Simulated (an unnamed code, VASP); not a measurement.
W in VASP and in the unnamed code

```
CELL_PARAMETERS angstrom
-1.59178 1.59377 1.59377
1.59178 -1.58979 1.58979
1.59178 1.58979 -1.58979
ATOMIC_POSITIONS crystal
W 0.00000 0.00000 0.00000
```

Change from the starting cell: strain +0.0025 x Voigt [0, 0, 0, 1, 0, 0], atoms carried along.

Alike in both runs: task single point; functional PBE; k mesh 26 × 26 × 26; occupations gaussian, width 0.15 eV; no spin polarisation.

|  | VASP | unnamed code |
| --- | --- | --- |
| version | VASP 6.6.1 | unnamed code |
| potentials or method | VASP PAW PBE potentials, release 64 (W_sv) | scalar-relativistic, plane waves, PAW |
| plane-wave cutoff (eV) | 500 | 420 |
| valence electrons in the cell | 14 | 14 |

|  | VASP | unnamed code | unnamed code less VASP |
| --- | --- | --- | --- |
| gap on the k mesh at the Fermi level (eV) | none | none | - |
| pressure (GPa) | 0.5 | 0.0 | -0.49 |
| traceless stress, the component that is largest in VASP (GPa) | -0.36 | -0.36 | +0.005 |

A gap of «none» marks a metal or a gap that the smearing closes.

Spin-orbit coupling is off throughout.

Cost of the runs:

|  | VASP | unnamed code |
| --- | --- | --- |
| wall time | not given | 18 s |
| run on | 1 core | 1 thread |
| processor | AMD EPYC 9R45 (Zen 5) | Arm Neoverse V2 |
| launch command | `mpirun -np 1 vasp_std > vasp.out` | `dft run input.yaml --threads 1 --pin off --max-ram 2560MiB --backend cpu --events-out ev --progress --plain --runs-dir out` |

Each time is that of a single run on a shared host, so it is rough. A time includes anything else that the run computed. The unnamed code was a development build. These times show the scale of the cost.
